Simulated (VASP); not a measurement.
A run of VASP 6.6.1 is set up as follows.

File INCAR:

```
SYSTEM = MgH2
PREC     = Accurate       ! precision mode
ENCUT    = 520            ! plane-wave cutoff, eV
EDIFF    = 1E-6           ! SCF threshold, eV
ISMEAR   = 0              ! smearing method
SIGMA    = 0.02           ! smearing width, eV
LREAL    = .False.        ! projectors in reciprocal space
LASPH    = .True.         ! aspherical terms in the spheres
NELM     = 80             ! most SCF steps
ALGO     = Normal         ! electronic algorithm
ISIF     = 2              ! what is computed and relaxed
LWAVE    = .False.        ! write WAVECAR
LCHARG   = .False.        ! write CHGCAR
GGA      = PE             ! functional
NBANDS   = 9              ! bands
```

File KPOINTS:

```
Automatic mesh
0
Gamma
  12 12 6
  0 0 0
```

Contents of POSCAR:

```
MgH2
1.0
    3.0188382293      0.0000000000      0.0000000000
   -1.5094191146      2.6143905965      0.0000000000
    0.0000000000      0.0000000000      5.2396104778
Mg H
1 2
Direct
    0.0000000000      0.0000000000      0.0000000000
    0.3333333333      0.6666666667      0.1778257850
    0.6666666667      0.3333333333      0.8221742150
```

Potentials or basis: VASP PAW PBE potentials, release 64 (Mg, H).

Run with:

```console
$ cat potpaw_PBE.64/Mg/POTCAR potpaw_PBE.64/H/POTCAR > POTCAR
$ mpirun -np 1 vasp_std > vasp.out
```

(1) What does it give for the pressure?

(2) Predict the band gap on the k mesh.

Results:

(1) -0.2 GPa.

(2) 4.58 eV (least direct gap 4.91 eV).

The PBE single point behind this (3 atoms in its input) took 9.2 s (wall time) on one MPI rank of Intel Xeon 8481C. The host was shared, so the time is rough.
